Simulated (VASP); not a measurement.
# InGaO (P-6m2) in VASP: single point with PBE

Aim: the single point of InGaO with PBE.

All numbers are computed with VASP 6.6.1; they aren't measurements. Logs are shortened: lines on timing, memory, paths and dates and some standing lists are left out, and cuts for length are marked.

### Step 1. The cell of the first run

Symmetry: P-6m2, No. 187, hexagonal system. Conventional cell: a = 3.427 Å, b = 3.427 Å, c = 5.734 Å, α = 90.00°, β = 90.00°, γ = 120.00°. Within 4.5 Å of In (site symmetry -6m2) lie 6 In at 3.43 Å and 6 Ga at 3.48 Å and 6 O at 3.48 Å. Within 2.6 Å of Ga (site symmetry -6m2) lie 3 O at 1.98 Å. O (site symmetry -6m2) has 3 Ga at 1.98 Å within 2.6 Å.

The cell was generated, and may not be a known phase.

### Step 2. Single point, PBE, collinear spin, ferromagnetic start

Input file INCAR:

```
  PREC = Accurate
  ENCUT = 600
  EDIFF = 1E-6
  ISMEAR = 0
  SIGMA = 0.1
  LREAL = F
  LASPH = T
  NELM = 200
  ALGO = Normal
  ISIF = 2
  LWAVE = F
  LCHARG = F
  ISPIN = 2
  MAGMOM = 0 0 1
  LORBIT = 11
  GGA = PE
  NBANDS = 27
  GGA_COMPAT = F
```

Input file KPOINTS:

```
regular mesh
0
Gamma
  6 6 4
```

Input file POSCAR:

```
InGaO
1.0
    3.4268251208      0.0000000000      0.0000000000
   -1.7134125604      2.9677176089      0.0000000000
    0.0000000000      0.0000000000      5.7339940377
In Ga O
1 1 1
Direct
    0.0000000000      0.0000000000      0.0000000000
    0.6666666667      0.3333333333      0.5000000000
    0.3333333333      0.6666666667      0.5000000000
```

Potentials or basis: VASP PAW PBE potentials, release 64 (In_d, Ga_d, O).

Run with:

```console
$ cat potpaw_PBE.64/In_d/POTCAR potpaw_PBE.64/Ga_d/POTCAR potpaw_PBE.64/O/POTCAR > POTCAR
$ mpirun -np 1 vasp_std > vasp.out
```

OUTCAR:

```text
PREC = Accurate
   ENCUT = 600
   EDIFF = 1E-6
   ISMEAR = 0
   LREAL = F
   LASPH = T
   NELM = 200
   ISIF = 2
   ISPIN = 2
   LORBIT = 11
   GGA = PE

 ion  position               nearest neighbor table
   1  0.000  0.000  0.000-
   2  0.667  0.333  0.500-   3 1.98   3 1.98   3 1.98
   3  0.333  0.667  0.500-   2 1.98   2 1.98   2 1.98

  LATTYP: Found a hexagonal cell.
 ALAT       =     3.4268251208
 C/A-ratio  =     1.6732671892

  Lattice vectors:

 A1 = (   3.4268251208,   0.0000000000,   0.0000000000)
 A2 = (  -1.7134125604,   2.9677176089,   0.0000000000)
 A3 = (   0.0000000000,   0.0000000000,   5.7339940377)

Analysis of symmetry for initial positions (statically):
=====================================================================
 Subroutine PRICEL returns:
 Original cell was already a primitive cell.

 Routine SETGRP: Setting up the symmetry group for a
 hexagonal supercell.

 Subroutine GETGRP returns: Found 12 space group operations
 (whereof 12 operations were pure point group operations)
 out of a pool of 24 trial point group operations.

The static configuration has the point symmetry D_3h.

Analysis of symmetry for dynamics (positions and initial velocities):
=====================================================================
 Subroutine PRICEL returns:
 Original cell was already a primitive cell.

 Routine SETGRP: Setting up the symmetry group for a
 hexagonal supercell.

 Subroutine GETGRP returns: Found 12 space group operations
 (whereof 12 operations were pure point group operations)
 out of a pool of 24 trial point group operations.

The dynamic configuration has the point symmetry D_3h.

Analysis of structural, dynamic, and magnetic symmetry:
=====================================================================
 Subroutine PRICEL returns:
 Original cell was already a primitive cell.

 Routine SETGRP: Setting up the symmetry group for a
 hexagonal supercell.

 Subroutine GETGRP returns: Found 12 space group operations
 (whereof 12 operations were pure point group operations)
 out of a pool of 24 trial point group operations.

The overall configuration has the point symmetry D_3h.

 Subroutine INISYM returns: Found 12 space group operations
 (whereof 12 operations are pure point group operations),
 and found     1 'primitive' translations

----------------------------------------------------------------------------------------

                                     Primitive cell

  volume of cell :      58.3139

  direct lattice vectors                    reciprocal lattice vectors
     3.426825121  0.000000000  0.000000000     0.291815300  0.168479642  0.000000000
    -1.713412560  2.967717609  0.000000000     0.000000000  0.336959284  0.000000000
     0.000000000  0.000000000  5.733994038     0.000000000  0.000000000  0.174398507

  length of vectors
     3.426825121  3.426825121  5.733994038     0.336959284  0.336959284  0.174398507

  position of ions in fractional coordinates (direct lattice)
     0.000000000  0.000000000  0.000000000
     0.666666667  0.333333333  0.500000000
     0.333333333  0.666666667  0.500000000

  ion indices of the primitive-cell ions
   primitive index   ion index
                 1           1
                 2           2
                 3           3

----------------------------------------------------------------------------------------

 KPOINTS: regular mesh

Automatic generation of k-mesh.
 Grid dimensions read from file:
 generate k-points for:    6    6    4

 Generating k-lattice:

  Cartesian coordinates                     Fractional coordinates (reciprocal lattice)
     0.048635883  0.028079940  0.000000000     0.166666667  0.000000000  0.000000000
     0.000000000  0.056159881  0.000000000     0.000000000  0.166666667  0.000000000
     0.000000000  0.000000000  0.043599627     0.000000000  0.000000000  0.250000000

  Length of vectors
     0.056159881  0.056159881  0.043599627

  Shift w.r.t. Gamma in fractional coordinates (k-lattice)
     0.000000000  0.000000000  0.000000000

 Subroutine IBZKPT returns following result:
 ===========================================

 Found     21 irreducible k-points:

 Following reciprocal coordinates:
            Coordinates               Weight
  0.000000  0.000000  0.000000      1.000000
  0.166667  0.000000  0.000000      6.000000
  0.333333  0.000000  0.000000      6.000000
  0.500000  0.000000  0.000000      3.000000
  0.166667  0.166667  0.000000      6.000000
  0.333333  0.166667  0.000000     12.000000
[... 13 lines left out ...]
  0.333333  0.166667  0.500000     12.000000
  0.333333  0.333333  0.500000      2.000000
   k-points           NKPTS =     21   k-points in BZ     NKDIM =     21   number of bands    NBANDS=     27
   number of dos      NEDOS =    301   number of ions     NIONS =      3
   total plane-waves  NPLWV =  37632
   dimension x,y,z NGX =    28 NGY =   28 NGZ =   48
   dimension x,y,z NGXF=    56 NGYF=   56 NGZF=   96
   ions per type =               1   1   1
   NGX,Y,Z   is equivalent  to a cutoff of  13.58, 13.58, 13.92 a.u.
   NGXF,Y,Z  is equivalent  to a cutoff of  27.17, 27.17, 27.83 a.u.
 SYSTEM =  unknown system
   PREC   = accura    normal or accurate (medium, high low for compatibility)
   ISTART =      0    job   : 0-new  1-cont  2-samecut
   ICHARG =      2    charge: 1-file 2-atom 10-const
   ISPIN  =      2    spin polarized calculation?
   LNONCOLLINEAR =      F non collinear calculations
   LSORBIT =      F    spin-orbit coupling
   LASPH  =      T    aspherical Exc in radial PAW
   ENCUT  =  600.0 eV  44.10 Ry    6.64 a.u.   6.84  6.84 11.45*2*pi/ulx,y,z
   NELM   =    200;   NELMIN=  2; NELMDL= -5     # of ELM steps
   EDIFF  = 0.1E-05   stopping-criterion for ELM
   LREAL  =      F    real-space projection
   EDIFFG = 0.1E-04   stopping-criterion for IOM
   NSW    =      0    number of steps for IOM
   IBRION =     -1    ionic relax: 0-MD 1-quasi-New 2-CG
   NFREE  =      0    steps in history (QN), initial steepest desc. (CG)
   ISIF   =      2    stress and relaxation
   ISYM   =      2    0-nonsym 1-usesym 2-fastsym
   POTIM  = 0.5000    time-step for ionic-motion
   TEBEG  =    0.0;   TEEND  =   0.0 temperature during run
   PSTRESS=    0.0 pullay stress
   NELECT =      32.0000    total number of electrons
   NUPDOWN=      -1.0000    fix difference up-down
   EMIN   =  10.00;   EMAX   =-10.00  energy-range for DOS
   EFERMI =   0.00;   METHOD = LEGACY
   ISMEAR =     0;   SIGMA  =   0.10  broadening in eV -4-tet -1-fermi 0-gaus
   EFERMI_NEDOS =   21; number of points for ismear=-14 and -15
   IALGO  =     38    algorithm
   IMIX   =      4    mixing-type and parameters
     AMIX     =   0.40;   BMIX     =  1.00
     AMIX_MAG =   1.60;   BMIX_MAG =  1.00
  volume/ion in A,a.u.               =      19.44       131.17
  Fermi-wavevector in a.u.,A,eV,Ry     =   1.340297  2.532793 24.441436  1.796395
  Thomas-Fermi vector in A             =   2.468621
   LORBIT       =     11    0 simple, 1 ext, 2 COOP (PROOUT), +10 PAW based schemes
   GGA     = PE    functional components
   LHFCALC =     F    Hartree Fock is set to
   AEXX    =    0.0000 exact exchange contribution
   IVDW    =     0    specifies the selected vdW correction
   LEPSILON=     F    determine dielectric tensor
   LRPA    =     F    only Hartree local field effects (RPA)
 spin polarized calculation
 Gauss-broadening in eV      SIGMA  =   0.10
  energy-cutoff  :      600.00
  volume of cell :       58.31
 maximum number of plane-waves:      1972
 NGX is ok and might be reduce to    28

 number of electron      32.0000012 magnetization      -0.0066222

 number of electron      32.0000012 magnetization       0.0002486

 Free energy of the ion-electron system (eV)
  ---------------------------------------------------
  ext. energy  EPLUGINS =         0.00000000
  ---------------------------------------------------
  free energy    TOTEN  =       -12.13440255 eV

  energy without entropy =      -12.12859502  energy(sigma->0) =      -12.13149879

 E-fermi :   5.8299     XC(G=0): -10.0941

 val. band max:        5.8095510153   @ k =   0.0000   0.0000   0.0000
 cond. band min:       5.8638492511   @ k =   0.1667   0.0000   0.0000
 fundamental gap:      0.0542982359
 Fermi energy:         5.8298863583

 spin component 1

 k-point     1 :       0.0000    0.0000    0.0000
  band No.  band energies     occupation
      1     -14.7028      1.00000
      2     -10.1104      1.00000
      3     -10.1104      1.00000
      4      -9.9388      1.00000
      5      -9.9388      1.00000
      6      -9.7931      1.00000
[... 19 lines left out ...]
     26      18.9883      0.00000
     27      18.9883      0.00000
[... 571 lines left out ...]
 k-point    21 :       0.3333    0.3333    0.5000
  band No.  band energies     occupation
      1     -14.2520      1.00000
      2     -10.0493      1.00000
      3      -9.9947      1.00000
      4      -9.9724      1.00000
      5      -9.9346      1.00000
      6      -9.4507      1.00000
[... 19 lines left out ...]
     26      18.9244      0.00000
     27      21.7925      0.00000
 Fermi energy:         5.8298863583

 spin component 2

 k-point     1 :       0.0000    0.0000    0.0000
  band No.  band energies     occupation
      1     -14.7027      1.00000
      2     -10.1104      1.00000
      3     -10.1104      1.00000
      4      -9.9388      1.00000
      5      -9.9388      1.00000
      6      -9.7931      1.00000
[... 19 lines left out ...]
     26      18.9882      0.00000
     27      18.9882      0.00000
[... 571 lines left out ...]
 k-point    21 :       0.3333    0.3333    0.5000
  band No.  band energies     occupation
      1     -14.2518      1.00000
      2     -10.0493      1.00000
      3      -9.9947      1.00000
      4      -9.9724      1.00000
      5      -9.9345      1.00000
      6      -9.4506      1.00000
[... 19 lines left out ...]
     26      18.9246      0.00000
     27      21.7934      0.00000

------------------------ aborting loop because EDIFF is reached ----------------------------------------

  FORCE on cell =-STRESS in cart. coord.  units (eV):
  Direction    XX          YY          ZZ          XY          YZ          ZX
  --------------------------------------------------------------------------------------
  -------------------------------------------------------------------------------------
  Total        0.0980601      0.0980601      0.0193146      0.0000000      0.0000000      0.0000000
  in kB        2.6942072      2.6942072      0.5306694      0.0000000      0.0000000      0.0000000
  external PRESSURE =       1.9730279 kB  Pullay stress =       0.0000000 kB

 VOLUME and BASIS-vectors are now :
 -----------------------------------------------------------------------------
  energy-cutoff  :      600.00
  volume of cell :       58.31
      direct lattice vectors                 reciprocal lattice vectors
     3.426825121  0.000000000  0.000000000     0.291815300  0.168479642  0.000000000
    -1.713412560  2.967717609  0.000000000     0.000000000  0.336959284  0.000000000
     0.000000000  0.000000000  5.733994038     0.000000000  0.000000000  0.174398507

 POSITION                                       TOTAL-FORCE (eV/Angst)
 -----------------------------------------------------------------------------------
      0.00000      0.00000      0.00000         0.000000     -0.000000      0.000000
      1.71341      0.98924      2.86700        -0.000000      0.000000      0.000000
     -0.00000      1.97848      2.86700         0.000000      0.000000      0.000000
 -----------------------------------------------------------------------------------
    total drift:                               -0.000003      0.000001      0.000000

  FREE ENERGIE OF THE ION-ELECTRON SYSTEM (eV)
  ---------------------------------------------------
  free  energy   TOTEN  =       -12.1344025546 eV

  energy  without entropy=      -12.1285950236  energy(sigma->0) =      -12.13149879

 total charge

# of ion       s       p       d       tot
------------------------------------------
    1        1.066   0.396   9.841  11.302
    2        0.857   0.564  10.076  11.498
    3        1.602   3.360   0.000   4.962
--------------------------------------------------
tot          3.525   4.320  19.917  27.762

 magnetization (x)

# of ion       s       p       d       tot
------------------------------------------
    1        0.000  -0.000   0.000   0.000
    2        0.000   0.000   0.000   0.000
    3        0.000   0.000   0.000   0.000
--------------------------------------------------
tot          0.000   0.000   0.000   0.000
```

Wall time 82 s (1 thread of Intel Xeon (Emerald Rapids), shared host); peak memory 0.25 GiB.

What came out:

| Quantity | Value |
| --- | --- |
| Free energy | -12.1344 eV |
| Pressure | 0.2 GPa |
| Band gap on the k mesh | zero (filled and empty bands overlap) |
| Net moment | 0.00 μB per cell |
| Valence electrons inside the program's atomic spheres | In 11.30; Ga 11.50; O 4.96 |

Caveat: spin-orbit coupling is left out, which moves the levels of the heavy elements.

The gap in the log of VASP goes by the Fermi energy; the results here count the filled bands.